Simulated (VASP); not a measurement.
The system is Si2SnB3.

```
Si Sn B
1.0
     3.32000    0.00000    0.00000
    -1.66000    2.87520    0.00000
     0.00000    0.00000    8.14000
Si Sn B
2 1 3
Direct
  0.33333 0.66667 0.33330
  0.66667 0.33333 0.66670
  0.00000 0.00000 0.00000
  0.00000 0.00000 0.25000
  0.66667 0.33333 0.91670
  0.33333 0.66667 0.58330
```

| Item | Value |
| --- | --- |
| Program | VASP 6.6.1 |
| Task | relaxation of cell and atoms |
| Functional | PBE |
| Potentials or basis | VASP PAW PBE potentials, release 64 (Si, Sn_d, B) |
| Cutoff | 600 eV |
| k mesh | 6 × 6 × 2 |
| Occupations | gaussian, width 0.2 eV |
| Spin | no spin polarisation |

At the start: pressure 22.7 GPa; volume 12.95 Å³/atom.

Task: Where does the relaxation end?

Result: Over 17 steps the energy falls by 268.5 meV/atom and the volume is 14.72 Å³/atom (+13.7 %); space group P3m1 (No. 156, to 0.1 Å) before and after.

The path:
| step | energy change (eV) | largest force (eV/Å) | pressure (GPa) | volume (Å³) |
| --- | --- | --- | --- | --- |
| 1 | 0.0000 | 3.4792 | 22.72 | 77.70 |
| 2 | -1.0100 | 0.6243 | -9.83 | 100.23 |
| 3 | -1.2466 | 1.3020 | -2.94 | 92.23 |
| 4 | -1.2466 | 1.3357 | -2.59 | 91.92 |
| 5 | -1.4161 | 0.8652 | -0.89 | 90.07 |
| 6 | -1.4810 | 1.5124 | 1.48 | 88.07 |
| 7 | -1.5673 | 0.4786 | 0.88 | 88.11 |
| 8 | -1.5738 | 0.3990 | 0.76 | 88.11 |
| 9 | -1.5895 | 0.2330 | -0.40 | 88.84 |
| 10 | -1.5906 | 0.1686 | -0.76 | 89.10 |
| 11 | -1.5963 | 0.1315 | -0.13 | 88.54 |
| 12 | -1.5980 | 0.1069 | 0.42 | 88.07 |
| 13 | -1.6035 | 0.1455 | 0.34 | 88.12 |
| 14 | -1.6071 | 0.2231 | 0.20 | 88.19 |
| 15 | -1.6103 | 0.1282 | -0.12 | 88.45 |
| 16 | -1.6103 | 0.1296 | -0.11 | 88.45 |
| 17 | -1.6112 | 0.0706 | 0.08 | 88.33 |

Final structure:
```
CELL_PARAMETERS angstrom
3.42275 0.00000 0.00000
-1.71137 2.96419 0.00000
0.00000 0.00000 8.70618
ATOMIC_POSITIONS crystal
Si 0.33333 0.66667 0.34448
Si 0.66667 0.33333 0.64738
Sn 0.00000 0.00000 0.01729
B 0.00000 0.00000 0.27915
B 0.66667 0.33333 0.87707
B 0.33333 0.66667 0.58464
```

Caveat: the k points lie up to 0.36 Å⁻¹ apart in the final cell, too coarse for converged energies and pressures of a metal; an odd number of electrons without spin polarisation forces a metal; a magnetic or distorted state may lie lower; the relaxation stopped at a loose force limit of 0.08 eV/Å, so its end isn't a converged minimum.

Run time: the PBE cell relaxation behind this (6 atoms in its input) took 3.4 min (wall time) on one MPI rank of AMD EPYC 9R45 (Zen 5). Command: `mpirun -np 1 vasp_std > vasp.out`. The host was shared, so the time is rough.
